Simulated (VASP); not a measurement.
Runs of VASP 6.6.1 on MgO. Symmetry: Fm-3m, No. 225, cubic system. Conventional cell: a = 4.254 Å, b = 4.254 Å, c = 4.254 Å, α = 90.00°, β = 90.00°, γ = 90.00°. Within 2.8 Å of Mg (site symmetry m-3m) lie 6 O at 2.13 Å. Within 2.8 Å of O (site symmetry m-3m) lie 6 Mg at 2.13 Å. 

```csv
level,potentials or basis,cutoff (eV),smearing,gap on the mesh (eV),pressure (GPa)
PBE,"VASP PAW PBE potentials, release 64 (Mg, O)",600,gaussian 0.01 eV,4.45,-1.0
PBE,"VASP PAW PBE potentials, release 64 (Mg, O)",600,fermi-dirac 0.01 eV,4.45,-1.0
LDA,"VASP PAW LDA potentials, release 64 (Mg, O)",600,fermi-dirac 0.01 eV,4.38,-12.0
r2SCAN,"VASP PAW PBE potentials, release 64 (Mg, O)",660,fermi-dirac 0.01 eV,(a),-6.8
```

Alike in all rows: task single point; no spin polarisation; cell as given; k mesh 11 × 11 × 11.

Question: Estimate the missing entries.

Answer: (a) 5.32.

Caveats: the cell stands under tension (at least some runs); the PAW data sets were made with another functional, which shifts forces and pressure a little (at least some runs).

Wall times with 2 atoms in the input: PBE single point (2 runs), 11 to 13 s each; LDA single point, 16 s; r2SCAN single point, 2.4 min. They ran on one MPI rank of Intel Xeon 8259CL. The times give a sense of scale, and aren't a controlled comparison. The hosts were shared with other jobs, which can slow a run.
